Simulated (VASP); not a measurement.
Crystal: P.

```
P
1.0
     3.42179    0.00000    0.00000
     0.00000    3.42179    0.00000
     0.00000    0.00000    8.65790
P
6
Cartesian
  0.0000 1.7109 3.3018
  1.7109 0.0000 1.0272
  0.0000 1.7109 5.3562
  1.7109 0.0000 7.6307
  0.0000 0.0000 6.4934
  0.0000 0.0000 2.1645
```

The cell was generated, and may not be a known phase.

| Quantity | Value |
| --- | --- |
| Program | VASP 6.6.1 |
| Task | relaxation of cell and atoms |
| Functional | PBE |
| Potentials or basis | VASP PAW PBE potentials, release 64 (P) |
| Cutoff | 600 eV |
| k mesh | 6 × 6 × 2 |
| Occupations | gaussian, width 0.1 eV |
| Spin | no spin polarisation |

At the start: pressure 24.5 GPa; volume 16.90 Å³/atom.

**Question.** Where does the relaxation end?

**Answer.** Over 30 steps the energy falls by 711.8 meV/atom and the volume is 23.57 Å³/atom (+39.5 %); space group P4_2/mmc (No. 131, to 0.1 Å) before and after.

The path:
| step | energy change (eV) | largest force (eV/Å) | pressure (GPa) | volume (Å³) |
| --- | --- | --- | --- | --- |
| 1 | 0.0000 | 0.8164 | 24.48 | 101.37 |
| 2 | -2.1828 | 0.0473 | -2.59 | 144.03 |
| 3 | -2.2178 | 0.0511 | 0.19 | 135.96 |
| 4 | -2.2234 | 0.0556 | -0.66 | 138.28 |
| 5 | -2.3753 | 0.1377 | -1.40 | 137.56 |
| 6 | -2.8212 | 0.3809 | -4.20 | 135.02 |
| 7 | -3.0608 | 1.8842 | -7.01 | 127.31 |
| 8 | -3.1731 | 1.1034 | -6.23 | 131.97 |
| 9 | -3.2109 | 1.2962 | -6.69 | 130.81 |
| 10 | -3.2419 | 1.3616 | -6.59 | 129.94 |
| 11 | -3.2841 | 1.5060 | -6.26 | 128.17 |
| 12 | -3.3029 | 1.7304 | -5.37 | 124.55 |
| 13 | -3.3076 | 1.6379 | -5.82 | 126.25 |
| 14 | -3.3898 | 1.5545 | -5.13 | 125.06 |
| 15 | -3.5858 | 1.2401 | -2.78 | 121.53 |
| 16 | -3.7056 | 0.3738 | 3.36 | 114.67 |
| 17 | -3.7142 | 0.5908 | 1.84 | 116.13 |
| 18 | -3.7143 | 0.5627 | 2.04 | 115.93 |
| 19 | -3.7354 | 0.5274 | 1.99 | 116.44 |
| 20 | -3.7956 | 0.4773 | 2.02 | 117.99 |
| 21 | -3.9062 | 0.3260 | 1.92 | 121.12 |
| 22 | -4.0049 | 0.2976 | 1.78 | 127.54 |
| 23 | -4.0408 | 0.2481 | 1.18 | 129.01 |
| 24 | -4.1122 | 0.0963 | -0.38 | 133.46 |
| 25 | -4.1409 | 0.1967 | -2.67 | 142.52 |
| 26 | -4.1997 | 0.1569 | -2.03 | 142.29 |
| 27 | -4.2657 | 0.0788 | -0.56 | 141.68 |
| 28 | -4.2707 | 0.0504 | 0.05 | 141.41 |
| 29 | -4.2707 | 0.0532 | -0.01 | 141.44 |
| 30 | -4.2709 | 0.0098 | 0.10 | 141.41 |

Final structure:
```yaml
crystal:
  lattice:
    - [3.20230, 0.00000, 0.00000]
    - [0.00000, 3.20230, 0.00000]
    - [0.00000, 0.00000, 13.78990]
  atoms:
    - { symbol: P, position: [0.00000, 0.50000, 0.35776] }
    - { symbol: P, position: [0.50000, 0.00000, 0.14224] }
    - { symbol: P, position: [0.00000, 0.50000, 0.64224] }
    - { symbol: P, position: [0.50000, 0.00000, 0.85776] }
    - { symbol: P, position: [0.00000, 0.00000, 0.75000] }
    - { symbol: P, position: [0.00000, 0.00000, 0.25000] }
```

Caveat: the k points lie up to 0.33 Å⁻¹ apart in the final cell, too coarse for converged energies and pressures of a metal; the volume moved by over 15 % at a fixed basis, so the end points are rough; this functional lacks dispersion, which binds layers or chains, so the pressure and a relaxed spacing across them are unreliable.

The PBE cell relaxation behind this (6 atoms in its input) took 13 min on one MPI rank of virtual AMD Turin. Command: `mpirun -np 1 vasp_std > vasp.out`. The host was shared with other jobs.
